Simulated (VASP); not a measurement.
# Zn3H5O6 (a cell with a defect) in VASP: single point with PBE+D3(BJ)

Aim: the single point of Zn3H5O6 (a cell with a defect) with PBE+D3(BJ).

Everything below comes from runs of VASP 6.6.1. Logs are shortened: lines on timing, memory, paths and dates and some standing lists are left out, and cuts for length are marked.

## 1. The cell of the first run

The cell holds a defect, 14 atoms: a = 5.571 Å, b = 5.571 Å, c = 5.571 Å, α = 60.05°, β = 60.05°, γ = 60.05°.

## 2. Single point, PBE+D3(BJ)

INCAR

```
  PREC = Accurate
  ENCUT = 520
  EDIFF = 1E-6
  ISMEAR = 0
  SIGMA = 0.05
  LREAL = F
  LASPH = T
  NELM = 120
  ALGO = Normal
  ISIF = 2
  LWAVE = F
  LCHARG = T
  GGA = PE
  IVDW = 12
  LELF = T
  LVHAR = T
  NBANDS = 52
  GGA_COMPAT = F
```

KPOINTS

```
Automatic mesh
0
Gamma
  6 6 6
```

POSCAR

```
Zn3H5O6
1.0
   -1.6096300952      2.7879611063     -4.5472487351
    3.2192601904      0.0000000000     -4.5472487351
   -1.6096300952     -2.7879611063     -4.5472487351
Zn H O
3 5 6
Direct
    0.6717310924      0.6630732670      0.6618618730
    0.3262878409      0.3462591126      0.3225327670
   -0.0142789880     -0.0028955975      0.0103447414
    0.0968425044      0.4750719106      0.8565374640
    0.8149737931      0.2067016049      0.4234313869
    0.6119570647      0.6904061223      0.1432518173
    0.5072902831      0.1586243788      0.8823837511
    0.2083121308      0.8593894288      0.5096075822
    0.4594591365      0.7221359960      0.0747801689
    0.0683480149      0.3965105368      0.7535896403
    0.7432553572      0.0917627294      0.4023861831
    0.9093254899      0.6099637994      0.2586578763
    0.5758764027      0.2590487370      0.9252618363
    0.2608430212      0.9308381902      0.5989298754
```

Potentials or basis: VASP PAW PBE potentials, release 64 (Zn, H, O).

Started as:

```
> cat potpaw_PBE.64/Zn/POTCAR potpaw_PBE.64/H/POTCAR potpaw_PBE.64/O/POTCAR > POTCAR
> mpirun -np 1 vasp_std > vasp.out
```

OUTCAR:

```text
PREC = Accurate
   ENCUT = 520
   EDIFF = 1E-6
   ISMEAR = 0
   LREAL = F
   LASPH = T
   NELM = 120
   ISIF = 2
   GGA = PE
   IVDW = 12
 IVDW          = 12

 ion  position               nearest neighbor table
   1  0.672  0.663  0.662-  12 2.05  10 2.11   9 2.11  14 2.11  13 2.15  11 2.21
   2  0.326  0.346  0.323-  13 2.10   9 2.12  12 2.14  14 2.14  11 2.17  10 2.18
   3  0.986  0.997  0.010-  12 2.02  11 2.09  10 2.10  14 2.12  13 2.15   9 2.41
   4  0.097  0.475  0.857-  10 0.98
   5  0.815  0.207  0.423-  11 0.98
   6  0.612  0.690  0.143-   9 1.00
   7  0.507  0.159  0.882-  13 0.98
   8  0.208  0.859  0.510-  14 0.98
   9  0.459  0.722  0.075-   6 1.00   1 2.11   2 2.12   3 2.41
  10  0.068  0.397  0.754-   4 0.98   3 2.10   1 2.11   2 2.18
  11  0.743  0.092  0.402-   5 0.98   3 2.09   2 2.17   1 2.21
  12  0.909  0.610  0.259-   3 2.02   1 2.05   2 2.14
  13  0.576  0.259  0.925-   7 0.98   2 2.10   1 2.15   3 2.15
  14  0.261  0.931  0.599-   8 0.98   1 2.11   3 2.12   2 2.14

  LATTYP: Found a trigonal (rhomboedric) cell.
 ALAT       =     5.5714546783
 COS(alpha) =     0.4991978171

  Lattice vectors:

 A1 = (  -1.6096300952,   2.7879611063,  -4.5472487351)
 A2 = (   3.2192601904,   0.0000000000,  -4.5472487351)
 A3 = (  -1.6096300952,  -2.7879611063,  -4.5472487351)

Analysis of symmetry for initial positions (statically):
=====================================================================
 Subroutine PRICEL returns:
 Original cell was already a primitive cell.

 Routine SETGRP: Setting up the symmetry group for a
 trigonal (rhombohedral) supercell.

 Subroutine GETGRP returns: Found  1 space group operations
 (whereof  1 operations were pure point group operations)
 out of a pool of 12 trial point group operations.

The static configuration has the point symmetry C_1 .

Analysis of symmetry for dynamics (positions and initial velocities):
=====================================================================
 Subroutine PRICEL returns:
 Original cell was already a primitive cell.

 Routine SETGRP: Setting up the symmetry group for a
 trigonal (rhombohedral) supercell.

 Subroutine GETGRP returns: Found  1 space group operations
 (whereof  1 operations were pure point group operations)
 out of a pool of 12 trial point group operations.

The dynamic configuration has the point symmetry C_1 .
[... 136 lines left out ...]
   EMIN   =  10.00;   EMAX   =-10.00  energy-range for DOS
   EFERMI =   0.00;   METHOD = LEGACY
   ISMEAR =     0;   SIGMA  =   0.05  broadening in eV -4-tet -1-fermi 0-gaus
   EFERMI_NEDOS =   21; number of points for ismear=-14 and -15
   IALGO  =     38    algorithm
   IMIX   =      4    mixing-type and parameters
     AMIX     =   0.40;   BMIX     =  1.00
     AMIX_MAG =   1.60;   BMIX_MAG =  1.00
  volume/ion in A,a.u.               =       8.75        59.02
  Fermi-wavevector in a.u.,A,eV,Ry     =   1.402601  2.650532 26.766601  1.967290
  Thomas-Fermi vector in A             =   2.525346
   LORBIT       =      0    0 simple, 1 ext, 2 COOP (PROOUT), +10 PAW based schemes
   GGA     = PE    functional components
   LHFCALC =     F    Hartree Fock is set to
   AEXX    =    0.0000 exact exchange contribution
   IVDW    =    12    specifies the selected vdW correction
   LEPSILON=     F    determine dielectric tensor
   LRPA    =     F    only Hartree local field effects (RPA)
 non-spin polarized calculation
 Gauss-broadening in eV      SIGMA  =   0.05
  energy-cutoff  :      520.00
  volume of cell :      122.44
 maximum number of plane-waves:      3311
 NGX is ok and might be reduce to    42
   NGX = 21   NGY = 21   NGZ = 21

 number of electron      76.9999998 magnetization

 Free energy of the ion-electron system (eV)
  ---------------------------------------------------
  ext. energy  EPLUGINS =         0.00000000
  ---------------------------------------------------
  free energy    TOTEN  =       -64.43472494 eV

  energy without entropy =      -64.41749498  energy(sigma->0) =      -64.42610996

 E-fermi :   0.1295     XC(G=0): -10.2863

 val. band max:        0.1277547624   @ k =   0.1667   0.3333   0.3333
 cond. band min:       0.1308554857   @ k =   0.1667   0.0000   0.5000
 fundamental gap:      0.0031007233
 Fermi energy:         0.1295072507

 k-point     1 :       0.0000    0.0000    0.0000
  band No.  band energies     occupation
      1     -18.7998      2.00000
      2     -18.0579      2.00000
      3     -17.9244      2.00000
      4     -17.7051      2.00000
      5     -17.4486      2.00000
      6     -15.7536      2.00000
[... 1261 lines left out ...]
     49      11.1226      0.00000
     50      11.4118      0.00000

 [... further k-points ...]

 [bands above 50 left out]

------------------------ aborting loop because EDIFF is reached ----------------------------------------

 Edisp (eV)   -1.74562

 E8    (eV) :    -0.5542

  FORCE on cell =-STRESS in cart. coord.  units (eV):
  Direction    XX          YY          ZZ          XY          YZ          ZX
  --------------------------------------------------------------------------------------
  -------------------------------------------------------------------------------------
  Total      -3.28076    -4.49267    -1.73250    -0.48295     0.16381    -0.49335
  in kB     -42.93113   -58.78982   -22.67104    -6.31974     2.14352    -6.45578
  external pressure =      -41.46 kB  Pullay stress =        0.00 kB

 VOLUME and BASIS-vectors are now :
 -----------------------------------------------------------------------------
  energy-cutoff  :      520.00
  volume of cell :      122.44
      direct lattice vectors                 reciprocal lattice vectors
    -1.609630095  2.787961106 -4.547248735    -0.103543458  0.179342531 -0.073304398
     3.219260190  0.000000000 -4.547248735     0.207086917  0.000000000 -0.073304398
    -1.609630095 -2.787961106 -4.547248735    -0.103543458 -0.179342531 -0.073304398

 POSITION                                       TOTAL-FORCE (eV/Angst)
 -----------------------------------------------------------------------------------
     -0.01199      0.02751     -9.07934         0.054522     -0.005874     -0.010713
      0.07034      0.01047     -4.52488         0.099627     -0.068452     -0.048391
      1.60664      2.71931     -9.06344         0.064741     -0.043949      0.128484
     -0.00521     -2.11800     -6.49553        -0.054070     -0.094072     -0.164532
     -1.32795      1.09160     -6.57126         0.108713     -0.017552     -0.110516
      1.00699      1.30673     -6.57357         0.046405     -0.008450      0.059106
     -1.72621     -1.04575     -7.04050        -0.031943      0.039584      0.106042
      1.61101     -0.84000     -7.17242        -0.026026      0.006556      0.149085
      1.46482      1.07247     -5.71305         0.085088      0.014136      0.178997
     -0.04654     -1.91043     -5.54059        -0.081444      0.046811      0.072729
     -1.54865      0.95033     -5.62679        -0.014540      0.023905      0.147701
      0.08361      1.81404     -8.08477        -0.238671      0.180913     -0.198491
     -1.58233     -0.97407     -8.00401         0.005539     -0.023327     -0.129706
      1.61269     -0.94257     -8.14235        -0.017942     -0.050230     -0.179795
 -----------------------------------------------------------------------------------
    total drift:                               -0.000637      0.000284      0.000556

  FREE ENERGIE OF THE ION-ELECTRON SYSTEM (eV)
  ---------------------------------------------------
  free  energy   TOTEN  =       -66.1803443715 eV

  energy  without entropy=      -66.1631144104  energy(sigma->0) =      -66.17172939
```

Wall time 15 min (1 thread of Intel Xeon Platinum 8488C (Sapphire Rapids), shared host); peak memory 0.62 GiB.

What came out:

- Free energy: -66.1803 eV
- Pressure: -4.1 GPa
- Largest force: 0.359 eV/Å
- Band gap on the k mesh: zero (an odd number of electrons rules out a gap without spin polarisation)
- Dispersion energy per atom: -0.125 eV

Forces on the atoms (eV/Å):
```
Zn   0.055 -0.006 -0.011
Zn   0.100 -0.068 -0.048
Zn   0.065 -0.044  0.128
H   -0.054 -0.094 -0.165
H    0.109 -0.018 -0.111
H    0.046 -0.008  0.059
H   -0.032  0.040  0.106
H   -0.026  0.007  0.149
O    0.085  0.014  0.179
O   -0.081  0.047  0.073
O   -0.015  0.024  0.148
O   -0.239  0.181 -0.198
O    0.006 -0.023 -0.130
O   -0.018 -0.050 -0.180
```

Stress tensor (GPa, compression positive):
```
-4.29 -0.63 -0.65
-0.63 -5.88  0.21
-0.65  0.21 -2.27
```

Caveat: an odd number of electrons without spin polarisation forces a metal; a magnetic or distorted state may lie lower.
